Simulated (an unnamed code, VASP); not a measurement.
**One calculation of Ta, two programs**

File POSCAR:

```
Ta
1.0
   -1.6549278069      1.6549278069      1.6549278069
    1.6549278069     -1.6549278069      1.6549278069
    1.6549278069      1.6549278069     -1.6549278069
Ta
1
Direct
    0.0000000000      0.0000000000      0.0000000000
```

The input INCAR.step1:

```
PREC     = Accurate       # precision mode
ENCUT    = 600            # plane-wave cutoff, eV
ISMEAR   = 0              # smearing method
SIGMA    = 0.1            # smearing width, eV
LREAL    = False          # projectors in reciprocal space
LASPH    = True           # aspherical terms in the spheres
NELM     = 60             # most SCF steps
GGA      = PE             # functional
ALGO     = Normal         # electronic algorithm
EDIFF    = 1E-4           # SCF threshold, eV
LWAVE    = True           # write WAVECAR
LCHARG   = False          # write CHGCAR
```

The input INCAR.step2:

```
PREC     = Accurate       # precision mode
ENCUT    = 600            # plane-wave cutoff, eV
EDIFF    = 1E-6           # SCF threshold, eV
ISMEAR   = 0              # smearing method
SIGMA    = 0.1            # smearing width, eV
LREAL    = False          # projectors in reciprocal space
LASPH    = True           # aspherical terms in the spheres
NELM     = 60             # most SCF steps
ALGO     = Normal         # electronic algorithm
ISIF     = 3              # what is computed and relaxed
LWAVE    = False          # write WAVECAR
LCHARG   = False          # write CHGCAR
METAGGA  = R2SCAN         # meta-GGA
LMIXTAU  = True         
IBRION   = 2              # ionic algorithm
NSW      = 100            # ionic steps
EDIFFG   = -0.005         # ionic threshold
ISTART   = 1
```

The input KPOINTS:

```
Automatic mesh
0
Gamma
  18 18 18
```

Input for the unnamed code:

```yaml
crystal:
  lattice:
    - [-1.6549278069, 1.6549278069, 1.6549278069]
    - [1.6549278069, -1.6549278069, 1.6549278069]
    - [1.6549278069, 1.6549278069, -1.6549278069]
  atoms:
    - { symbol: Ta, position: [0.0, 0.0, 0.0] }
basis:
  ecutwfc: 500
kpoints:
  mp_grid: { grid: [18, 18, 18] }
hamiltonian:
  xc: r2scan
scf:
  occupations: { method: gaussian, width: 0.1 }
output:
  forces: true
  stress: true
  eigenvalues: true
relax:
  adjacent_minimum: "off"
  f_tol: 0.005
  max_steps: 80
  cell: { stress_tol: 0.05 }
```

Alike in both runs: task relaxation of cell and atoms; functional r2SCAN; k mesh 18 × 18 × 18; occupations gaussian, width 0.1 eV; no spin polarisation.

```csv
,VASP,unnamed code
version,VASP 6.6.1,unnamed code
potentials or method,"VASP PAW PBE potentials, release 64 (Ta_pv)","scalar-relativistic, plane waves, PAW"
plane-wave cutoff (eV),600,500
valence electrons in the cell,11,13
```

The unnamed code gave:

```
gap on the k mesh at the Fermi level, each at its own relaxed structure (eV)  : none
relaxed volume (Å³/atom)                                                      : 18.04
relaxed length of the cell vector where the two differ most in proportion (Å) : 2.862
```

Task: Estimate VASP's values.

Result: gap on the k mesh at the Fermi level, each at its own relaxed structure (eV): none; relaxed volume (Å³/atom): 18.10; relaxed length of the cell vector where the two differ most in proportion (Å): 2.865.

VASP's potentials were made for PBE, not for r2SCAN. A gap of «none» marks a metal or a gap that the smearing closes. VASP's potentials hold 11 valence electrons a cell and the unnamed code's 13, so a difference there can come from the potentials and not from the codes.

Neither program's run includes spin-orbit coupling.

Time and hardware:

|  | unnamed code | VASP |
| --- | --- | --- |
| wall time | 24 s | not given |
| run on | 1 thread | 1 core |
| processor | Intel Xeon Platinum 8259CL (Skylake/Cascade Lake) | Intel Xeon Platinum 8488C (Sapphire Rapids) |
| launch command | `dft run input.yaml --threads 1 --pin off --max-ram 2560MiB --backend cpu --events-out ev --progress --plain --runs-dir out` | `mpirun -np 1 vasp_std > vasp.out` |

Each run was timed once on a shared host, so it is rough. The unnamed code's time covers its whole relaxation, of 4 steps. The unnamed code was a development build.
